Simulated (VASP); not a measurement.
# Zn2S (P-62m) in VASP: further runs

The runs below take Zn2S through single point, relaxation of cell and atoms, with PBE.

All numbers are computed with VASP 6.6.1; they aren't measurements. Logs are shortened: lines on timing, memory, paths and dates and some standing lists are left out, and cuts for length are marked.

### 1 The cell of the first run

Symmetry: P-62m, No. 189, hexagonal system. Conventional cell: a = 7.081 Å, b = 7.081 Å, c = 3.661 Å, α = 90.00°, β = 90.00°, γ = 120.00°. Zn (site symmetry m2m) has 4 S at 2.58 to 2.68 Å and 8 Zn at 2.89 to 3.40 Å within 3.4 Å. Zn (site symmetry m2m) has 5 S at 2.82 to 2.89 Å and 12 Zn at 2.89 to 3.72 Å within 3.8 Å. S (site symmetry -6) has 9 Zn at 2.58 to 2.82 Å within 3.4 Å. Within 3.5 Å of S (site symmetry -62m) lie 9 Zn at 2.68 to 2.89 Å.

### 2 Single point, PBE

INCAR reads:

```
ALGO = Normal ; EDIFF = 1E-6
ENCUT = 500 ; GGA = PE
GGA_COMPAT = False ; ISIF = 2
ISMEAR = 0 ; LASPH = True
LCHARG = True ; LELF = True
LREAL = False ; LVHAR = True
LWAVE = False ; NBANDS = 55
NELM = 120 ; PREC = Accurate
SIGMA = 0.1
```

KPOINTS reads:

```
k-points
0
Gamma
  3 3 6
```

POSCAR reads:

```
Zn2S
1.0
    7.0813573690      0.0000000001      0.0000000000
   -3.5406786846      6.1326353748      0.0000000000
    0.0000000000      0.0000000000      3.6614435335
Zn S
6 3
Direct
    0.2768190388      0.0000000000      0.0000000000
    0.7231809612      0.7231809612      0.0000000000
    0.0000000000      0.2768190388      0.0000000000
    0.5924401860      0.0000000000      0.5000000000
    0.4075598140      0.4075598140      0.5000000000
    0.0000000000      0.5924401860      0.5000000000
    0.3333333333      0.6666666667      0.0000000000
    0.6666666667      0.3333333333      0.0000000000
    0.0000000000      0.0000000000      0.5000000000
```

Potentials or basis: VASP PAW PBE potentials, release 64 (Zn, S).

On the command line:

```bash
$ cat potpaw_PBE.64/Zn/POTCAR potpaw_PBE.64/S/POTCAR > POTCAR
$ mpirun -np 1 vasp_std > vasp.out
```

OUTCAR:

```text
EDIFF = 1E-6
   ENCUT = 500
   GGA = PE
   ISIF = 2
   ISMEAR = 0
   LASPH = True
   LREAL = False
   NELM = 120
   PREC = Accurate

 ion  position               nearest neighbor table
   1  0.277  0.000  0.000-   7 2.58   8 2.58   9 2.68   9 2.68   4 2.89   4 2.89
   2  0.723  0.723  0.000-   7 2.58   8 2.58   9 2.68   9 2.68   5 2.89   5 2.89
   3  0.000  0.277  0.000-   8 2.58   7 2.58   9 2.68   9 2.68   6 2.89   6 2.89
   4  0.592  0.000  0.500-   8 2.82   8 2.82   7 2.82   7 2.82   9 2.89   1 2.89   1 2.89
   5  0.408  0.408  0.500-   8 2.82   8 2.82   7 2.82   7 2.82   9 2.89   2 2.89   2 2.89
   6  0.000  0.592  0.500-   7 2.82   7 2.82   8 2.82   8 2.82   9 2.89   3 2.89   3 2.89
   7  0.333  0.667  0.000-   1 2.58   3 2.58   2 2.58   6 2.82   6 2.82   4 2.82   4 2.82   5 2.82
                             5 2.82
   8  0.667  0.333  0.000-   3 2.58   1 2.58   2 2.58   4 2.82   4 2.82   6 2.82   6 2.82   5 2.82
                             5 2.82
   9  0.000  0.000  0.500-   1 2.68   1 2.68   2 2.68   2 2.68   3 2.68   3 2.68   4 2.89   5 2.89
                             6 2.89

  LATTYP: Found a hexagonal cell.
 ALAT       =     7.0813573690
 C/A-ratio  =     0.5170539125

  Lattice vectors:

 A1 = (   7.0813573690,   0.0000000001,   0.0000000000)
 A2 = (  -3.5406786846,   6.1326353748,   0.0000000000)
 A3 = (   0.0000000000,   0.0000000000,   3.6614435335)

Analysis of symmetry for initial positions (statically):
=====================================================================
 Subroutine PRICEL returns:
 Original cell was already a primitive cell.

 Routine SETGRP: Setting up the symmetry group for a
 hexagonal supercell.

 Subroutine GETGRP returns: Found 12 space group operations
 (whereof 12 operations were pure point group operations)
 out of a pool of 24 trial point group operations.

The static configuration has the point symmetry D_3h.

Analysis of symmetry for dynamics (positions and initial velocities):
=====================================================================
 Subroutine PRICEL returns:
 Original cell was already a primitive cell.

 Routine SETGRP: Setting up the symmetry group for a
 hexagonal supercell.

 Subroutine GETGRP returns: Found 12 space group operations
 (whereof 12 operations were pure point group operations)
 out of a pool of 24 trial point group operations.

The dynamic configuration has the point symmetry D_3h.

 Subroutine INISYM returns: Found 12 space group operations
 (whereof 12 operations are pure point group operations),
 and found     1 'primitive' translations

----------------------------------------------------------------------------------------

                                     Primitive cell

  volume of cell :     159.0069

  direct lattice vectors                    reciprocal lattice vectors
     7.081357369  0.000000000  0.000000000     0.141215864  0.081531017  0.000000000
    -3.540678685  6.132635375  0.000000000    -0.000000000  0.163062034  0.000000000
     0.000000000  0.000000000  3.661443533     0.000000000  0.000000000  0.273116324

  length of vectors
     7.081357369  7.081357369  3.661443533     0.163062034  0.163062034  0.273116324

  position of ions in fractional coordinates (direct lattice)
     0.276819039  0.000000000  0.000000000
     0.723180961  0.723180961  0.000000000
     0.000000000  0.276819039  0.000000000
     0.592440186  0.000000000  0.500000000
     0.407559814  0.407559814  0.500000000
     0.000000000  0.592440186  0.500000000
     0.333333333  0.666666667  0.000000000
     0.666666667  0.333333333  0.000000000
     0.000000000  0.000000000  0.500000000

  ion indices of the primitive-cell ions
   primitive index   ion index
                 1           1
                 2           2
                 3           3
                 4           4
                 5           5
                 6           6
                 7           7
                 8           8
                 9           9

----------------------------------------------------------------------------------------

 KPOINTS: k-points

Automatic generation of k-mesh.
 Grid dimensions read from file:
 generate k-points for:    3    3    6

 Generating k-lattice:

  Cartesian coordinates                     Fractional coordinates (reciprocal lattice)
     0.047071955  0.027177006  0.000000000     0.333333333  0.000000000  0.000000000
    -0.000000000  0.054354011  0.000000000    -0.000000000  0.333333333  0.000000000
     0.000000000  0.000000000  0.045519387     0.000000000  0.000000000  0.166666667

  Length of vectors
     0.054354011  0.054354011  0.045519387

  Shift w.r.t. Gamma in fractional coordinates (k-lattice)
     0.000000000  0.000000000  0.000000000

 Subroutine IBZKPT returns following result:
 ===========================================

 Found     12 irreducible k-points:

 Following reciprocal coordinates:
            Coordinates               Weight
  0.000000  0.000000  0.000000      1.000000
  0.333333  0.000000  0.000000      6.000000
  0.333333  0.333333  0.000000      2.000000
  0.000000  0.000000  0.166667      2.000000
  0.333333  0.000000  0.166667     12.000000
  0.333333  0.333333  0.166667      4.000000
  0.000000  0.000000  0.333333      2.000000
  0.333333  0.000000  0.333333     12.000000
  0.333333  0.333333  0.333333      4.000000
  0.000000  0.000000  0.500000      1.000000
  0.333333  0.000000  0.500000      6.000000
  0.333333  0.333333  0.500000      2.000000
   k-points           NKPTS =     12   k-points in BZ     NKDIM =     12   number of bands    NBANDS=     55
   number of dos      NEDOS =    301   number of ions     NIONS =      9
   total plane-waves  NPLWV =  81648
   dimension x,y,z NGX =    54 NGY =   54 NGZ =   28
   dimension x,y,z NGXF=   108 NGYF=  108 NGZF=   56
   ions per type =               6   3
   NGX,Y,Z   is equivalent  to a cutoff of  12.68, 12.68, 12.71 a.u.
   NGXF,Y,Z  is equivalent  to a cutoff of  25.35, 25.35, 25.43 a.u.
 SYSTEM =  unknown system
   PREC   = accura    normal or accurate (medium, high low for compatibility)
   ISTART =      0    job   : 0-new  1-cont  2-samecut
   ICHARG =      2    charge: 1-file 2-atom 10-const
   ISPIN  =      1    spin polarized calculation?
   LNONCOLLINEAR =      F non collinear calculations
   LSORBIT =      F    spin-orbit coupling
   LASPH  =      T    aspherical Exc in radial PAW
   ENCUT  =  500.0 eV  36.75 Ry    6.06 a.u.  12.91 12.91  6.68*2*pi/ulx,y,z
   NELM   =    120;   NELMIN=  2; NELMDL= -5     # of ELM steps
   EDIFF  = 0.1E-05   stopping-criterion for ELM
   LREAL  =      F    real-space projection
   EDIFFG = 0.1E-04   stopping-criterion for IOM
   NSW    =      0    number of steps for IOM
   IBRION =     -1    ionic relax: 0-MD 1-quasi-New 2-CG
   NFREE  =      0    steps in history (QN), initial steepest desc. (CG)
   ISIF   =      2    stress and relaxation
   ISYM   =      2    0-nonsym 1-usesym 2-fastsym
   POTIM  = 0.5000    time-step for ionic-motion
   TEBEG  =    0.0;   TEEND  =   0.0 temperature during run
   PSTRESS=    0.0 pullay stress
   NELECT =      90.0000    total number of electrons
   NUPDOWN=      -1.0000    fix difference up-down
   EMIN   =  10.00;   EMAX   =-10.00  energy-range for DOS
   EFERMI =   0.00;   METHOD = LEGACY
   ISMEAR =     0;   SIGMA  =   0.10  broadening in eV -4-tet -1-fermi 0-gaus
   EFERMI_NEDOS =   21; number of points for ismear=-14 and -15
   IALGO  =     38    algorithm
   IMIX   =      4    mixing-type and parameters
     AMIX     =   0.40;   BMIX     =  1.00
     AMIX_MAG =   1.60;   BMIX_MAG =  1.00
  volume/ion in A,a.u.               =      17.67       119.23
  Fermi-wavevector in a.u.,A,eV,Ry     =   1.354203  2.559072 24.951247  1.833865
  Thomas-Fermi vector in A             =   2.481394
   LORBIT       =      0    0 simple, 1 ext, 2 COOP (PROOUT), +10 PAW based schemes
   GGA     = PE    functional components
   LHFCALC =     F    Hartree Fock is set to
   AEXX    =    0.0000 exact exchange contribution
   IVDW    =     0    specifies the selected vdW correction
   LEPSILON=     F    determine dielectric tensor
   LRPA    =     F    only Hartree local field effects (RPA)
 non-spin polarized calculation
 Gauss-broadening in eV      SIGMA  =   0.10
  energy-cutoff  :      500.00
  volume of cell :      159.01
 maximum number of plane-waves:      4051
 NGX is ok and might be reduce to    54
   NGX = 25   NGY = 25   NGZ = 13

 number of electron      89.9999940 magnetization

 Free energy of the ion-electron system (eV)
  ---------------------------------------------------
  ext. energy  EPLUGINS =         0.00000000
  ---------------------------------------------------
  free energy    TOTEN  =       -17.83243006 eV

  energy without entropy =      -17.80249736  energy(sigma->0) =      -17.81746371

 E-fermi :   3.9104     XC(G=0): -10.6379

 val. band max:        3.8867934349   @ k =   0.3333   0.0000   0.0000
 cond. band min:       4.0076891947   @ k =   0.3333   0.0000   0.1667
 fundamental gap:      0.1208957598
 Fermi energy:         3.9103592586

 k-point     1 :       0.0000    0.0000    0.0000
  band No.  band energies     occupation
      1     -10.5626      2.00000
      2      -9.9106      2.00000
      3      -9.7555      2.00000
      4      -3.9356      2.00000
      5      -3.9356      2.00000
      6      -3.7889      2.00000
[... 47 lines left out ...]
     54       8.8251      0.00000
     55       8.8251      0.00000

 k-point     2 :       0.3333    0.0000    0.0000
  band No.  band energies     occupation
      1     -10.3803      2.00000
      2     -10.0213      2.00000
      3      -9.8674      2.00000
      4      -4.1091      2.00000
      5      -4.0239      2.00000
      6      -3.9260      2.00000
[... 47 lines left out ...]
     54       8.4971      0.00000
     55       9.0464      0.00000
[... 520 lines left out ...]
     54       7.8695      0.00000
     55       8.2985      0.00000

 k-point    12 :       0.3333    0.3333    0.5000
  band No.  band energies     occupation
      1      -9.6456      2.00000
      2      -9.5815      2.00000
      3      -9.5815      2.00000
      4      -4.1452      2.00000
      5      -3.8625      2.00000
      6      -3.8625      2.00000
[... 47 lines left out ...]
     54       7.4849      0.00000
     55       8.1093      0.00000

------------------------ aborting loop because EDIFF is reached ----------------------------------------

  FORCE on cell =-STRESS in cart. coord.  units (eV):
  Direction    XX          YY          ZZ          XY          YZ          ZX
  --------------------------------------------------------------------------------------
  -------------------------------------------------------------------------------------
  Total       -0.0587372     -0.0587372      0.0479229      0.0000000      0.0000000      0.0000000
  in kB       -0.5918450     -0.5918450      0.4828785      0.0000000      0.0000000      0.0000000
  external PRESSURE =      -0.2336039 kB  Pullay stress =       0.0000000 kB

 VOLUME and BASIS-vectors are now :
 -----------------------------------------------------------------------------
  energy-cutoff  :      500.00
  volume of cell :      159.01
      direct lattice vectors                 reciprocal lattice vectors
     7.081357369  0.000000000  0.000000000     0.141215864  0.081531017  0.000000000
    -3.540678685  6.132635375  0.000000000    -0.000000000  0.163062034  0.000000000
     0.000000000  0.000000000  3.661443533     0.000000000  0.000000000  0.273116324

 POSITION                                       TOTAL-FORCE (eV/Angst)
 -----------------------------------------------------------------------------------
      1.96025      0.00000      0.00000        -0.003535     -0.000000      0.000000
      2.56055      4.43501      0.00000         0.001768      0.003061      0.000000
     -0.98013      1.69763      0.00000         0.001768     -0.003061     -0.000000
      4.19528      0.00000      1.83072        -0.008933     -0.000000      0.000000
      1.44304      2.49942      1.83072         0.004466      0.007736      0.000000
     -2.09764      3.63322      1.83072         0.004466     -0.007736      0.000000
     -0.00000      4.08842      0.00000         0.000000      0.000000      0.000000
      3.54068      2.04421      0.00000         0.000000      0.000000      0.000000
      0.00000      0.00000      1.83072         0.000000      0.000000      0.000000
 -----------------------------------------------------------------------------------
    total drift:                               -0.000006     -0.000011      0.000000

  FREE ENERGIE OF THE ION-ELECTRON SYSTEM (eV)
  ---------------------------------------------------
  free  energy   TOTEN  =       -17.8324300557 eV

  energy  without entropy=      -17.8024973558  energy(sigma->0) =      -17.81746371
```

Run time: 3.2 min. Hardware: 1 thread of Intel Xeon 8259CL, shared host; peak memory 0.3 GiB.

Results:

```yaml
Free_energy: -17.8324 eV
Pressure: 0.0 GPa
Largest_force: 0.009 eV/Å
Band_gap_on_the_k_mesh: zero (bands 45 and 46 overlap by 1.44 eV)
```

Forces on the atoms (eV/Å):
```
Zn  -0.004  0.000  0.000
Zn   0.002  0.003  0.000
Zn   0.002 -0.003  0.000
Zn  -0.009  0.000  0.000
Zn   0.004  0.008  0.000
Zn   0.004 -0.008  0.000
S    0.000  0.000  0.000
S    0.000  0.000  0.000
S    0.000  0.000  0.000
```

### 3 Single point, PBE

This run uses another cell than the first one, of 14.17 Å³/atom.

INCAR reads:

```
SYSTEM = Zn2S
PREC = Accurate
ENCUT = 500
EDIFF = 1E-6
ISMEAR = 0
SIGMA = 0.1
LREAL = .False.
LASPH = .True.
NELM = 120
ALGO = Normal
ISIF = 2
LWAVE = .False.
LCHARG = .False.
GGA = PE
NBANDS = 55
GGA_COMPAT = .False.
```

KPOINTS reads:

```
regular mesh
0
Gamma
  3 3 6
  0 0 0
```

POSCAR reads:

```
Zn2S
1.0
    6.3149419028      0.0000000000      0.0000000000
   -3.1574709515      5.4689001113      0.0000000000
    0.0000000000      0.0000000000      3.6931184951
Zn S
6 3
Direct
    0.2560050000      0.0000000000      0.0000000000
    0.7439950000      0.7439950000      0.0000000000
    0.0000000000      0.2560050000      0.0000000000
    0.5890050000      0.0000000000      0.5000000000
    0.4109950000      0.4109950000      0.5000000000
    0.0000000000      0.5890050000      0.5000000000
    0.3333333333      0.6666666667      0.0000000000
    0.6666666667      0.3333333333      0.0000000000
    0.0000000000      0.0000000000      0.5000000000
```

Potentials or basis: VASP PAW PBE potentials, release 64 (Zn, S).

On the command line:

```bash
$ cat potpaw_PBE.64/Zn/POTCAR potpaw_PBE.64/S/POTCAR > POTCAR
$ mpirun -np 1 vasp_std > vasp.out
```

OUTCAR:

```text
SYSTEM = Zn2S
   PREC = Accurate
   ENCUT = 500
   EDIFF = 1E-6
   ISMEAR = 0
   LREAL = .False.
   LASPH = .True.
   NELM = 120
   ISIF = 2
   GGA = PE

 ion  position               nearest neighbor table
   1  0.256  0.000  0.000-   7 2.39   8 2.39   9 2.45   9 2.45   4 2.80   4 2.80   2 2.80   3 2.80
                             6 2.93   6 2.93   5 2.93   5 2.93
   2  0.744  0.744  0.000-   7 2.39   8 2.39   9 2.45   9 2.45   5 2.80   5 2.80   1 2.80   3 2.80
                             6 2.93   6 2.93   4 2.93   4 2.93
   3  0.000  0.256  0.000-   8 2.39   7 2.39   9 2.45   9 2.45   6 2.80   6 2.80   2 2.80   1 2.80
                             4 2.93   4 2.93   5 2.93   5 2.93
   4  0.589  0.000  0.500-   9 2.60   8 2.65   8 2.65   7 2.65   7 2.65   1 2.80   1 2.80   3 2.93
                             3 2.93   2 2.93   2 2.93
   5  0.411  0.411  0.500-   9 2.60   8 2.65   8 2.65   7 2.65   7 2.65   2 2.80   2 2.80   3 2.93
                             3 2.93   1 2.93   1 2.93
   6  0.000  0.589  0.500-   9 2.60   7 2.65   7 2.65   8 2.65   8 2.65   3 2.80   3 2.80   1 2.93
                             1 2.93   2 2.93   2 2.93
   7  0.333  0.667  0.000-   1 2.39   3 2.39   2 2.39   6 2.65   6 2.65   4 2.65   4 2.65   5 2.65
                             5 2.65
[... 203 lines left out ...]
      4      -2.9258      2.00000
      5      -2.9258      2.00000
      6      -2.8125      2.00000
[... 685 lines left out ...]
     54       9.8935      0.00000
     55      11.7848      0.00000

------------------------ aborting loop because EDIFF is reached ----------------------------------------

  FORCE on cell =-STRESS in cart. coord.  units (eV):
  Direction    XX          YY          ZZ          XY          YZ          ZX
  --------------------------------------------------------------------------------------
  -------------------------------------------------------------------------------------
  Total       18.2491107     18.2491107     15.6154889     -0.0000000     -0.0000000      0.0000000
  in kB      229.2396278    229.2396278    196.1568939     -0.0000000     -0.0000000      0.0000000
  external PRESSURE =     218.2120498 kB  Pullay stress =       0.0000000 kB

 VOLUME and BASIS-vectors are now :
 -----------------------------------------------------------------------------
  energy-cutoff  :      500.00
  volume of cell :      127.54
      direct lattice vectors                 reciprocal lattice vectors
     6.314941903  0.000000000  0.000000000     0.158354584  0.091426062  0.000000000
    -3.157470952  5.468900111  0.000000000     0.000000000  0.182852124  0.000000000
     0.000000000  0.000000000  3.693118495     0.000000000  0.000000000  0.270773873

 POSITION                                       TOTAL-FORCE (eV/Angst)
 -----------------------------------------------------------------------------------
      1.61666      0.00000      0.00000         0.262883      0.000000      0.000000
      2.34914      4.06883      0.00000        -0.131441     -0.227663      0.000000
     -0.80833      1.40007      0.00000        -0.131441      0.227663      0.000000
      3.71953      0.00000      1.84656        -0.188999      0.000000     -0.000000
      1.29770      2.24769      1.84656         0.094500      0.163678     -0.000000
     -1.85977      3.22121      1.84656         0.094500     -0.163678     -0.000000
     -0.00000      3.64593      0.00000        -0.000000      0.000000     -0.000000
      3.15747      1.82297      0.00000        -0.000000      0.000000     -0.000000
      0.00000      0.00000      1.84656        -0.000000     -0.000000     -0.000000
 -----------------------------------------------------------------------------------
    total drift:                                0.000031      0.000054     -0.000013

  FREE ENERGIE OF THE ION-ELECTRON SYSTEM (eV)
  ---------------------------------------------------
  free  energy   TOTEN  =       -15.8268168904 eV

  energy  without entropy=      -15.8072769388  energy(sigma->0) =      -15.81704691
```

It took 2 min on 1 thread of Intel Xeon 8259CL, shared host; peak memory 0.26 GiB.

Results:

| Item | Value |
| --- | --- |
| Free energy | -15.8268 eV |
| Pressure | 21.8 GPa |
| Largest force | 0.263 eV/Å |
| Band gap on the k mesh | zero (bands 45 and 46 overlap by 1.83 eV) |

Forces in eV/Å, atoms in the order of the input:
```
Zn   0.263  0.000  0.000
Zn  -0.131 -0.228  0.000
Zn  -0.131  0.228  0.000
Zn  -0.189  0.000  0.000
Zn   0.095  0.164  0.000
Zn   0.095 -0.164  0.000
S    0.000  0.000  0.000
S    0.000  0.000  0.000
S    0.000  0.000  0.000
```

Caveat: the k points lie up to 0.38 Å⁻¹ apart, too coarse for converged energies and pressures of a metal.

[end of part 1 of 2]
